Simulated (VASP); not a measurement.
## MgSe: single point with PBEsol

MgSe:

```xyz
2
Lattice="0.0000 2.9684 2.9684 2.9684 0.0000 2.9684 2.9684 2.9684 0.0000" Properties=species:S:1:pos:R:3 pbc="T T T"
Mg    0.0000    0.0000    0.0000
Se    1.4842    1.4842    1.4842
```

- Program: VASP 6.6.1
- Task: single point
- Functional: PBEsol
- Potentials or basis: VASP PAW PBE potentials, release 64 (Mg, Se)
- Cutoff: 600 eV
- k mesh: 8 × 8 × 8
- Occupations: gaussian, width 0.02 eV
- Spin: no spin polarisation

The pressure is 0.0 GPa and the band gap on the k mesh is 2.52 eV.

Levels at points of the mesh, in eV from the valence-band top:
| k point | band 1 | band 2 | band 3 | band 4 | band 5 | band 6 | band 7 | band 8 |
| --- | --- | --- | --- | --- | --- | --- | --- | --- |
| (0.00, 0.00, 0.00) | -11.64 | 0.00 | 0.00 | 0.00 | 2.52 | 7.07 | 7.07 | 7.07 |
| (0.50, 0.00, 0.00) | -11.07 | -3.26 | -0.37 | -0.37 | 4.15 | 6.86 | 6.86 | 8.03 |
| (0.50, 0.50, 0.00) | -10.89 | -2.98 | -1.13 | -1.13 | 3.28 | 4.82 | 10.64 | 11.20 |

Wall time 65 s on 1 thread of Intel Xeon 8259CL (shared host), peak memory 0.21 GiB.

Caveat: the PAW data sets were made with another functional, which shifts forces and pressure a little.
